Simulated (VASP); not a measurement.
# SnO2 (P4_2/nmc) in VASP: notebook

The runs below take SnO2 through single point, relaxation of cell and atoms, with PBE.

All numbers are computed with VASP 6.6.1; they aren't measurements. Logs are shortened: lines on timing, memory, paths and dates and some standing lists are left out, and cuts for length are marked.

## (1) The cell of the first run

Symmetry: P4_2/nmc, No. 137, tetragonal system. The conventional cell has a = 3.593 Å, b = 3.593 Å, c = 5.533 Å, α = 90.00°, β = 90.00°, γ = 90.00°. Sn (site symmetry -4m2) has 8 O at 2.05 to 2.53 Å within 2.7 Å. Within 2.8 Å of O (site symmetry 2mm) lie 4 Sn at 2.05 to 2.53 Å and 6 O at 2.67 to 2.77 Å.

## (2) Single point, PBE

File INCAR:

```
PREC = Accurate
ENCUT = 520
EDIFF = 1E-6
ISMEAR = 0
SIGMA = 0.1
LREAL = False
LASPH = True
NELM = 60
ALGO = Normal
ISIF = 2
LWAVE = False
LCHARG = False
GGA = PE
NBANDS = 35
```

File KPOINTS:

```
Automatic mesh
0
Gamma
  6 6 4
```

File POSCAR:

```
SnO2
1.0
    3.5934111629      0.0000000000      0.0000000000
    0.0000000000      3.5934111629      0.0000000000
    0.0000000000      0.0000000000      5.5332837041
Sn O
2 4
Direct
    0.5000000000      0.5000000000      0.5000000000
    0.0000000000      0.0000000000      0.0000000000
    0.0000000000      0.5000000000      0.6768297752
    0.5000000000      0.0000000000      0.8231702248
    0.5000000000      0.0000000000      0.3231702248
    0.0000000000      0.5000000000      0.1768297752
```

Potentials or basis: VASP PAW PBE potentials, release 64 (Sn_d, O).

Run with:

```bash
$ cat potpaw_PBE.64/Sn_d/POTCAR potpaw_PBE.64/O/POTCAR > POTCAR
$ mpirun -np 1 vasp_std > vasp.out
```

OUTCAR:

```text
PREC = Accurate
   ENCUT = 520
   EDIFF = 1E-6
   ISMEAR = 0
   LREAL = False
   LASPH = True
   NELM = 60
   ISIF = 2
   GGA = PE

 ion  position               nearest neighbor table
   1  0.500  0.500  0.500-   3 2.05   5 2.05   5 2.05   3 2.05   4 2.53   4 2.53   6 2.53   6 2.53
                             2 3.76   2 3.76   2 3.76   2 3.76   2 3.76   2 3.76   2 3.76   2 3.76
   2  0.000  0.000  0.000-   4 2.05   6 2.05   6 2.05   4 2.05   3 2.53   5 2.53   3 2.53   5 2.53
                             1 3.76   1 3.76   1 3.76   1 3.76   1 3.76   1 3.76   1 3.76   1 3.76
   3  0.000  0.500  0.677-   1 2.05   1 2.05   2 2.53   2 2.53
   4  0.500  0.000  0.823-   2 2.05   2 2.05   1 2.53   1 2.53
   5  0.500  0.000  0.323-   1 2.05   1 2.05   2 2.53   2 2.53
   6  0.000  0.500  0.177-   2 2.05   2 2.05   1 2.53   1 2.53

  LATTYP: Found a simple tetragonal cell.
 ALAT       =     3.5934111629
 C/A-ratio  =     1.5398415192

  Lattice vectors:

 A1 = (   3.5934111629,   0.0000000000,   0.0000000000)
 A2 = (   0.0000000000,   3.5934111629,   0.0000000000)
 A3 = (   0.0000000000,   0.0000000000,   5.5332837041)

Analysis of symmetry for initial positions (statically):
=====================================================================
 Subroutine PRICEL returns:
 Original cell was already a primitive cell.

 Routine SETGRP: Setting up the symmetry group for a
 simple tetragonal supercell.

 Subroutine GETGRP returns: Found 16 space group operations
 (whereof  8 operations were pure point group operations)
 out of a pool of 16 trial point group operations.

The static configuration has the point symmetry D_2d.
 The point group associated with its full space group is D_4h.

Analysis of symmetry for dynamics (positions and initial velocities):
=====================================================================
 Subroutine PRICEL returns:
 Original cell was already a primitive cell.

 Routine SETGRP: Setting up the symmetry group for a
 simple tetragonal supercell.

 Subroutine GETGRP returns: Found 16 space group operations
 (whereof  8 operations were pure point group operations)
 out of a pool of 16 trial point group operations.

The dynamic configuration has the point symmetry D_2d.
 The point group associated with its full space group is D_4h.

 Subroutine INISYM returns: Found 16 space group operations
 (whereof  8 operations are pure point group operations),
 and found     1 'primitive' translations

----------------------------------------------------------------------------------------

                                     Primitive cell

  volume of cell :      71.4491

  direct lattice vectors                    reciprocal lattice vectors
     3.593411163  0.000000000  0.000000000     0.278287108  0.000000000  0.000000000
     0.000000000  3.593411163  0.000000000     0.000000000  0.278287108  0.000000000
     0.000000000  0.000000000  5.533283704     0.000000000  0.000000000  0.180724513

  length of vectors
     3.593411163  3.593411163  5.533283704     0.278287108  0.278287108  0.180724513

  position of ions in fractional coordinates (direct lattice)
     0.500000000  0.500000000  0.500000000
     0.000000000  0.000000000  0.000000000
     0.000000000  0.500000000  0.676829775
     0.500000000  0.000000000  0.823170225
     0.500000000  0.000000000  0.323170225
     0.000000000  0.500000000  0.176829775

  ion indices of the primitive-cell ions
   primitive index   ion index
                 1           1
                 2           2
                 3           3
                 4           4
                 5           5
                 6           6

----------------------------------------------------------------------------------------

 KPOINTS: Automatic mesh

Automatic generation of k-mesh.
 Grid dimensions read from file:
 generate k-points for:    6    6    4

 Generating k-lattice:

  Cartesian coordinates                     Fractional coordinates (reciprocal lattice)
     0.046381185  0.000000000  0.000000000     0.166666667  0.000000000  0.000000000
     0.000000000  0.046381185  0.000000000     0.000000000  0.166666667  0.000000000
     0.000000000  0.000000000  0.045181128     0.000000000  0.000000000  0.250000000

  Length of vectors
     0.046381185  0.046381185  0.045181128

  Shift w.r.t. Gamma in fractional coordinates (k-lattice)
     0.000000000  0.000000000  0.000000000

 Subroutine IBZKPT returns following result:
 ===========================================

 Found     30 irreducible k-points:

 Following reciprocal coordinates:
            Coordinates               Weight
  0.000000  0.000000  0.000000      1.000000
  0.166667  0.000000  0.000000      4.000000
  0.333333  0.000000  0.000000      4.000000
  0.500000  0.000000  0.000000      2.000000
  0.166667  0.166667  0.000000      4.000000
  0.333333  0.166667  0.000000      8.000000
[... 16 lines left out ...]
  0.333333  0.000000  0.500000      4.000000
[... 52 lines left out ...]
 Gauss-broadening in eV      SIGMA  =   0.10
  energy-cutoff  :      520.00
  volume of cell :       71.45
 maximum number of plane-waves:      1942
 NGX is ok and might be reduce to    28

 number of electron      52.0000008 magnetization

 Free energy of the ion-electron system (eV)
  ---------------------------------------------------
  ext. energy  EPLUGINS =         0.00000000
  ---------------------------------------------------
  free energy    TOTEN  =       -36.36654589 eV

  energy without entropy =      -36.36654588  energy(sigma->0) =      -36.36654588

 E-fermi :   6.4943     XC(G=0): -11.4020

 val. band max:        6.1029873387   @ k =   0.5000   0.5000   0.0000
 cond. band min:       6.8692336352   @ k =   0.0000   0.0000   0.0000
 fundamental gap:      0.7662462966
 Fermi energy:         6.4943059478

 k-point     1 :       0.0000    0.0000    0.0000
  band No.  band energies     occupation
      1     -14.5242      2.00000
      2     -14.3138      2.00000
      3     -13.9419      2.00000
      4     -13.9182      2.00000
      5     -13.9182      2.00000
      6     -13.8674      2.00000
[... 27 lines left out ...]
     34      18.6473      0.00000
     35      18.6474      0.00000

 k-point     2 :       0.1667    0.0000    0.0000
  band No.  band energies     occupation
      1     -14.4672      2.00000
      2     -14.3021      2.00000
      3     -14.0253      2.00000
      4     -13.9105      2.00000
      5     -13.9104      2.00000
      6     -13.8727      2.00000
[... 27 lines left out ...]
     34      17.5761      0.00000
     35      18.3922      0.00000

 k-point     3 :       0.3333    0.0000    0.0000
  band No.  band energies     occupation
      1     -14.3301      2.00000
      2     -14.2844      2.00000
      3     -14.1498      2.00000
      4     -14.0329      2.00000
      5     -13.8903      2.00000
      6     -13.8421      2.00000
[... 27 lines left out ...]
     34      17.2192      0.00000
     35      17.5802      0.00000

 k-point     4 :       0.5000    0.0000    0.0000
  band No.  band energies     occupation
      1     -14.2457      2.00000
      2     -14.2457      2.00000
      3     -14.1743      2.00000
      4     -14.1743      2.00000
      5     -13.8649      2.00000
      6     -13.8649      2.00000
[... 27 lines left out ...]
     34      16.6534      0.00000
     35      18.5961      0.00000

 k-point     5 :       0.1667    0.1667    0.0000
  band No.  band energies     occupation
      1     -14.4085      2.00000
      2     -14.2984      2.00000
      3     -14.0851      2.00000
      4     -13.9087      2.00000
      5     -13.8934      2.00000
      6     -13.8621      2.00000
[... 638 lines left out ...]
 k-point    22 :       0.1667    0.0000    0.5000
  band No.  band energies     occupation
      1     -14.4178      2.00000
      2     -14.3653      2.00000
      3     -14.0007      2.00000
      4     -13.9371      2.00000
      5     -13.8751      2.00000
      6     -13.8664      2.00000
[... 27 lines left out ...]
     34      17.3553      0.00000
     35      18.4086      0.00000

 k-point    23 :       0.3333    0.0000    0.5000
  band No.  band energies     occupation
      1     -14.3988      2.00000
      2     -14.2472      2.00000
      3     -14.1731      2.00000
      4     -14.0005      2.00000
      5     -13.8735      2.00000
      6     -13.8693      2.00000
[... 27 lines left out ...]
     34      17.1832      0.00000
     35      18.8204      0.00000

 k-point    24 :       0.5000    0.0000    0.5000
  band No.  band energies     occupation
      1     -14.3405      2.00000
      2     -14.3405      2.00000
      3     -14.0901      2.00000
      4     -14.0901      2.00000
      5     -13.8719      2.00000
      6     -13.8719      2.00000
[... 27 lines left out ...]
     34      16.8467      0.00000
     35      19.6704      0.00000

 [... further k-points ...]
[... 5 lines left out ...]
  --------------------------------------------------------------------------------------
  -------------------------------------------------------------------------------------
  Total        0.2281816      0.2281816      0.0714414      0.0000000      0.0000000     -0.0000000
  in kB        5.1167525      5.1167525      1.6020036      0.0000000      0.0000000     -0.0000000
  external PRESSURE =       3.9451696 kB  Pullay stress =       0.0000000 kB

 VOLUME and BASIS-vectors are now :
 -----------------------------------------------------------------------------
  energy-cutoff  :      520.00
  volume of cell :       71.45
      direct lattice vectors                 reciprocal lattice vectors
     3.593411163  0.000000000  0.000000000     0.278287108  0.000000000  0.000000000
     0.000000000  3.593411163  0.000000000     0.000000000  0.278287108  0.000000000
     0.000000000  0.000000000  5.533283704     0.000000000  0.000000000  0.180724513

 POSITION                                       TOTAL-FORCE (eV/Angst)
 -----------------------------------------------------------------------------------
      1.79671      1.79671      2.76664        -0.000000      0.000000      0.000000
      0.00000      0.00000      0.00000         0.000000      0.000000      0.000000
      0.00000      1.79671      3.74509         0.000000      0.000000      0.042565
      1.79671      0.00000      4.55483        -0.000000      0.000000     -0.042565
      1.79671      0.00000      1.78819         0.000000     -0.000000     -0.042565
      0.00000      1.79671      0.97845         0.000000      0.000000      0.042565
 -----------------------------------------------------------------------------------
    total drift:                                0.000000      0.000000      0.000000

  FREE ENERGIE OF THE ION-ELECTRON SYSTEM (eV)
  ---------------------------------------------------
  free  energy   TOTEN  =       -36.3665458851 eV

  energy  without entropy=      -36.3665458845  energy(sigma->0) =      -36.36654588
```

Wall time 87 s (1 thread of Intel Xeon 6975P-C (Granite Rapids), shared host); peak memory 0.2 GiB.

What came out:

* Free energy: -36.3665 eV
* Pressure: 0.4 GPa
* Largest force: 0.043 eV/Å
* Band gap on the k mesh: 0.77 eV (least direct gap 0.81 eV)

Forces in eV/Å, atoms in the order of the input:
```
Sn   0.000  0.000  0.000
Sn   0.000  0.000  0.000
O    0.000  0.000  0.043
O    0.000  0.000 -0.043
O    0.000  0.000 -0.043
O    0.000  0.000  0.043
```

Stress tensor (GPa, compression positive):
```
0.51 0.00 0.00
0.00 0.51 0.00
0.00 0.00 0.16
```

Caveat: semilocal functionals underestimate gaps, and a narrow one can read as zero; spin-orbit coupling is left out, which moves the levels of the heavy elements. A k mesh can miss the band edges.

## (3) Single point, PBE

File INCAR:

```
SYSTEM = SnO2
ALGO = Normal
EDIFF = 1E-7
ENCUT = 520
GGA = PE
ISIF = 2
ISMEAR = 0
LASPH = .True.
LCHARG = .False.
LREAL = .False.
LWAVE = .False.
NBANDS = 35
NELM = 60
PREC = Accurate
SIGMA = 0.02
```

File KPOINTS:

```
k-points
0
Gamma
  8 8 6
  0 0 0
```

File POSCAR:

```
SnO2
1.0
    3.5927325870      0.0000000000      0.0000000000
    0.0000000000      3.5927325870      0.0000000000
    0.0000000000      0.0000000000      5.5318212783
Sn O
2 4
Direct
    0.5000000000      0.5000000000      0.5000000000
    0.0000000000      0.0000000000      0.0000000000
    0.0000000000      0.5000000000      0.6768538982
    0.5000000000      0.0000000000      0.8231461018
    0.5000000000      0.0000000000      0.3231461018
    0.0000000000      0.5000000000      0.1768538982
```

Potentials or basis: VASP PAW PBE potentials, release 64 (Sn_d, O).

Run with:

```bash
$ cat potpaw_PBE.64/Sn_d/POTCAR potpaw_PBE.64/O/POTCAR > POTCAR
$ mpirun -np 1 vasp_std > vasp.out
```

It took 3 min on 1 thread of Intel Xeon 6975P-C (Granite Rapids), shared host; peak memory 0.25 GiB.

It converged, with:

```
Free energy            : -36.3675 eV
Pressure               : 0.5 GPa
Largest force          : 0.046 eV/Å
Band gap on the k mesh : 0.77 eV (least direct gap 0.82 eV)
```

Forces in eV/Å, atoms in the order of the input:
```
Sn   0.000  0.000  0.000
Sn   0.000  0.000  0.000
O    0.000  0.000  0.046
O    0.000  0.000 -0.046
O    0.000  0.000 -0.046
O    0.000  0.000  0.046
```

Stress tensor (GPa, compression positive):
```
0.64 0.00 0.00
0.00 0.64 0.00
0.00 0.00 0.25
```

Levels at points of the mesh, in eV from the valence-band top:
| k point | band 22 | band 23 | band 24 | band 25 | band 26 | band 27 | band 28 | band 29 | band 30 | band 31 |
| --- | --- | --- | --- | --- | --- | --- | --- | --- | --- | --- |
| (0.00, 0.00, 0.00) | -1.79 | -0.92 | -0.41 | -0.05 | -0.05 | 0.77 | 4.00 | 7.21 | 7.48 | 9.52 |
| (0.50, 0.00, 0.00) | -1.42 | -1.04 | -1.04 | -0.50 | -0.50 | 4.29 | 4.29 | 7.66 | 7.66 | 10.43 |
| (0.50, 0.50, 0.00) | -1.15 | -0.42 | -0.42 | 0.00 | 0.00 | 5.52 | 5.52 | 7.22 | 7.22 | 10.92 |
| (0.00, 0.00, 0.50) | -1.52 | -1.09 | -1.09 | 0.00 | 0.00 | 3.28 | 3.28 | 6.52 | 6.52 | 10.73 |
| (0.50, 0.00, 0.50) | -1.67 | -1.18 | -1.18 | -1.17 | -1.17 | 4.53 | 4.53 | 8.37 | 8.37 | 10.07 |
| (0.50, 0.50, 0.50) | -2.48 | -0.41 | -0.41 | -0.38 | -0.38 | 5.80 | 5.80 | 9.47 | 9.47 | 9.47 |

Caveat: semilocal functionals underestimate gaps, and a narrow one can read as zero; spin-orbit coupling is left out, which moves the levels of the heavy elements.

## (4) Relaxation of cell and atoms, PBE

This run uses another cell than the first one, of 8.99 Å³/atom.

File INCAR:

```
ALGO     = Normal         # electronic algorithm
EDIFF    = 1E-6           # SCF threshold, eV
EDIFFG   = -0.05          # ionic threshold
ENCUT    = 600            # plane-wave cutoff, eV
GGA      = PE             # functional
IBRION   = 2              # ionic algorithm
ISIF     = 3              # what is computed and relaxed
ISMEAR   = 0              # smearing method
LASPH    = True           # aspherical terms in the spheres
LCHARG   = False          # write CHGCAR
LREAL    = False          # projectors in reciprocal space
LWAVE    = False          # write WAVECAR
NELM     = 100            # most SCF steps
NSW      = 80             # ionic steps
PREC     = Accurate       # precision mode
SIGMA    = 0.1            # smearing width, eV
```

File KPOINTS:

```
k-points
0
Gamma
  6 6 4
```

File POSCAR:

```
SnO2
1.0
    3.3299038955      0.0000000000      0.0000000000
    0.0000000000      3.3299038955      0.0000000000
    0.0000000000      0.0000000000      4.8632137563
Sn O
2 4
Direct
    0.5000000000      0.5000000000      0.5000000000
    0.0000000000      0.0000000000      0.0000000000
    0.0000000000      0.5000000000      0.6932521125
    0.5000000000      0.0000000000      0.8067478875
    0.5000000000      0.0000000000      0.3067478875
    0.0000000000      0.5000000000      0.1932521125
```

Run with:

```bash
$ cat potpaw_PBE.64/Sn_d/POTCAR potpaw_PBE.64/O/POTCAR > POTCAR
$ mpirun -np 1 vasp_std > vasp.out
```

It took 7.7 min on 1 thread of Intel Xeon 6975P-C (Granite Rapids), shared host; peak memory 0.21 GiB.

It converged, with:

| Quantity | Value |
| --- | --- |
| Free energy | -36.3379 eV |
| Relaxed volume | 11.86 Å³/atom |
| Relaxed cell | a = 3.599 Å, b = 3.599 Å, c = 5.495 Å, α = 90.00°, β = 90.00°, γ = 90.00° |
| Space group after relaxing (to 0.1 Å) | P4_2/nmc (No. 137) |
| Energy gained by relaxing | 578.8 meV/atom |
| Ionic steps | 9 |
| Pressure after relaxing | 0.1 GPa |
| Largest force after relaxing | 0.021 eV/Å |
| Band gap on the k mesh | 0.73 eV (least direct gap 0.79 eV) |

Forces on the atoms (eV/Å):
```
Sn   0.000  0.000  0.000
Sn   0.000  0.000  0.000
O    0.000  0.000 -0.021
O    0.000  0.000  0.021
O    0.000  0.000  0.021
O    0.000  0.000 -0.021
```

Stress tensor (GPa, compression positive):
```
0.04 0.00 0.00
0.00 0.04 0.00
0.00 0.00 0.25
```

Step by step:
```tsv
step	energy change (eV)	largest force (eV/Å)	pressure (GPa)	volume (Å³)
1	0.0000	1.0876	87.34	53.92
2	1.1493	0.8574	-31.94	101.91
3	-3.3305	0.4097	-4.45	71.26
4	-3.3559	0.3576	-1.36	70.01
5	-3.3592	0.3301	0.30	69.39
6	-3.3933	0.3514	0.21	69.64
7	-3.4234	0.3758	0.37	70.12
8	-3.4503	0.2582	0.21	70.48
9	-3.4728	0.0207	0.11	71.16
```

Final structure:
```yaml
crystal:
  lattice:
    - [3.59862, 0.00000, 0.00000]
    - [0.00000, 3.59862, 0.00000]
    - [0.00000, 0.00000, 5.49461]
  atoms:
    - { symbol: Sn, position: [0.50000, 0.50000, 0.50000] }
    - { symbol: Sn, position: [0.00000, 0.00000, 0.00000] }
    - { symbol: O, position: [0.00000, 0.50000, 0.67963] }
    - { symbol: O, position: [0.50000, 0.00000, 0.82037] }
    - { symbol: O, position: [0.50000, 0.00000, 0.32037] }
    - { symbol: O, position: [0.00000, 0.50000, 0.17963] }
```

Levels at points of the mesh, in eV from the valence-band top:
```
           k point  band 23  band 24  band 25  band 26  band 27  band 28  band 29  band 30
(0.00, 0.00, 0.00)    -0.85    -0.45    -0.06    -0.06     0.73     3.93     7.23     7.46
(0.50, 0.00, 0.00)    -1.08    -1.08    -0.47    -0.47     4.29     4.29     7.66     7.66
(0.50, 0.50, 0.00)    -0.38    -0.38     0.00     0.00     5.39     5.39     7.21     7.21
(0.00, 0.00, 0.50)    -1.08    -1.08    -0.02    -0.02     3.25     3.25     6.47     6.47
(0.50, 0.00, 0.50)    -1.22    -1.22    -1.21    -1.21     4.54     4.54     8.35     8.35
(0.50, 0.50, 0.50)    -0.37    -0.37    -0.37    -0.37     5.71     5.71     9.49     9.49
```

Caveat: the volume moved by over 15 % at a fixed basis, so the end points are rough; semilocal functionals underestimate gaps, and a narrow one can read as zero; spin-orbit coupling is left out, which moves the levels of the heavy elements; the relaxation stopped at a loose force limit of 0.05 eV/Å, so its end isn't a converged minimum.

## (5) The runs side by side

```tsv
task	cell	k mesh	cutoff (eV)	smearing	gap on the mesh (eV)	pressure (GPa)	largest force (eV/Å)
single point	a = 3.593, b = 3.593, c = 5.533 Å, 6 atoms, atomic positions A	6 × 6 × 4	520	gaussian 0.1 eV	0.77	0.4	0.04
single point	a = 3.593, b = 3.593, c = 5.532 Å, 6 atoms, atomic positions A	8 × 8 × 6	520	gaussian 0.02 eV	0.77	0.5	0.05
relaxation of cell and atoms	relaxed from a = 3.330, b = 3.330, c = 4.863 Å, 6 atoms, atomic positions B	6 × 6 × 4	600	gaussian 0.1 eV	0.73	0.1	0.02
```

Alike in all rows: level PBE; potentials or basis VASP PAW PBE potentials, release 64 (Sn_d, O); no spin polarisation.

Caveats: semilocal functionals underestimate gaps, and a narrow one can read as zero; spin-orbit coupling is left out, which moves the levels of the heavy elements; the volume moved by over 15 % at a fixed basis, so the end points are rough (at least some runs); the relaxation stopped at a loose force limit of 0.05 eV/Å, so its end isn't a converged minimum (at least some runs).

Absolute energies hang on the potentials; compare differences alone.
